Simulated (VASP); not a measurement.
Write the native input for VASP 6.6.1 that does the following.

* Task: relaxation of the atoms
* Functional: PBE
* Potentials or basis: VASP PAW PBE potentials, release 64 (Ga_d, P)
* Cutoff: 450 eV
* k mesh: 8 × 8 × 6
* Occupations: gaussian, width 0.02 eV
* Spin: no spin polarisation
* Dipole correction: no
* Further INCAR settings: ALGO = Normal; EDIFF = 1e-07; IBRION = 2; EDIFFG = -0.008; NSW = 60

The structure of GaP lies in POSCAR:

```
GaP
1.0
    2.7525584901      2.7525584901      0.0000000000
   -2.7525584901      2.7525584901      0.0000000000
    0.2335623329      0.2335623329      5.5051169803
Ga P
2 2
Direct
   -0.0041387053      0.0000000000      0.0002305106
    0.4958612947      0.5000000000      0.5002305106
    0.5041387053      0.0000000000      0.7497694894
    0.0041387053      0.5000000000      0.2497694894
```

This cell differs from its parent crystal: shear of c along a, cell held: +6.0 %.

One way to write it, as run:

INCAR

```
PREC = Accurate
ENCUT = 450
EDIFF = 1E-7
ISMEAR = 0
SIGMA = 0.02
LREAL = F
LASPH = T
NELM = 120
ALGO = Normal
ISIF = 2
LWAVE = F
LCHARG = F
GGA = PE
IBRION = 2
NSW = 60
EDIFFG = -0.008
GGA_COMPAT = F
NELMIN = 4
KPAR = 4
```

KPOINTS

```
regular mesh
0
Gamma
  8 8 6
```

Potentials or basis: VASP PAW PBE potentials, release 64 (Ga_d, P).

Run with:

```bash
$ cat potpaw_PBE.64/Ga_d/POTCAR potpaw_PBE.64/P/POTCAR > POTCAR
$ mpirun -np 4 vasp_std > vasp.out
```

It gave:

```yaml
Energy_gained_by_relaxing: 0.3 meV/atom
Ionic_steps: 3
Pressure_after_relaxing: 0.0 GPa
Largest_force_after_relaxing: 0.007 eV/Å
Band_gap_on_the_k_mesh: 0.96 eV
```

Caveat: the cell differs from its parent crystal (shear of c along a, cell held: +6.0 %).

It took 2.1 min on 4 MPI ranks on AMD EPYC 7R43 64-Core Processor (Zen 3), on a shared host, peak memory 0.27 GiB a rank.
